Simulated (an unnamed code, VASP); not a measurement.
## Two plane-wave programs on Ba

```
Ba
1.0
    -2.55144    2.55144    2.55144
     2.55144   -2.55144    2.55144
     2.55144    2.55144   -2.55144
Ba
1
Direct
  0.00000 0.00000 0.00000
```

Alike in both runs: functional BLYP; k mesh 9 × 9 × 9; occupations fermi-dirac, width 0.1 eV; no spin polarisation.

The unnamed code relaxed the structure, and its values are those at the end. VASP's run is a single point on that final structure, the one shown.

|  | VASP | unnamed code |
| --- | --- | --- |
| version | VASP 6.6.1 | unnamed code |
| potentials or method | VASP PAW PBE potentials, release 64 (Ba_sv) | plane waves (420 eV) with PAW, scalar-relativistic |
| plane-wave cutoff (eV) | 520 | 420 |
| valence electrons in the cell | 10 | 10 |

```csv
,VASP,unnamed code,unnamed code less VASP
pressure (GPa),0.1,0.0,-0.04
```

VASP's potentials were made for PBE, not for BLYP.

Neither program's run includes spin-orbit coupling.
